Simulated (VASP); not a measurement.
Crystal: CuO.

```xyz
4
Lattice="2.8795 0.0000 0.0000 0.0391 2.8793 0.0000 0.0175 0.0172 5.1763" Properties=species:S:1:pos:R:3 pbc="T T T"
Cu    0.0195    1.4396    0.0000
Cu    1.4485    0.0086    2.5882
O     2.8881    0.0177    3.8817
O     0.0479    2.8788    1.2947
```

Program: VASP 6.6.1. Alike in all runs: task single point; no spin polarisation; cell as given; cutoff (eV) 520; smearing fermi-dirac 0.05 eV.

Order these runs on this cell by their pressure, lowest first.
A. level LDA; potentials or basis VASP PAW LDA potentials, release 64 (Cu, O); k mesh 9 × 9 × 5
B. level r2SCAN-based global hybrid with 50 % exact exchange; potentials or basis VASP PAW PBE potentials, release 64 (Cu, O); k mesh 5 × 5 × 3; grid for exact exchange (PRECFOCK) Normal; share of exact exchange 0.5
C. level r2SCAN; potentials or basis VASP PAW PBE potentials, release 64 (Cu, O); k mesh 9 × 9 × 5
D. level PBE; potentials or basis VASP PAW PBE potentials, release 64 (Cu, O); k mesh 7 × 7 × 4

A (-7.6 GPa), B (-4.5 GPa), C (0.2 GPa), D (6.6 GPa).

Caveats: some runs use coarse meshes; the PAW data sets were made with another functional, which shifts forces and pressure a little (at least some runs); the stress differs along the axes, from -11 to -6 GPa (at least some runs); the cell stands under pressure (at least some runs).

Run times: 4 timed runs behind this (inputs of 4 atoms) took 40 s to 37 min of wall time each, on 1 to 2 MPI ranks of Intel Xeon 6975P-C (Granite Rapids) or Intel Xeon Platinum 8559C (Emerald Rapids). Of these: PBE single point, 40 s on one MPI rank; LDA single point, 1.7 min on one MPI rank; r2SCAN single point, 4.4 min on one MPI rank. Each time covers all that its run computed. The hosts were shared with other jobs.
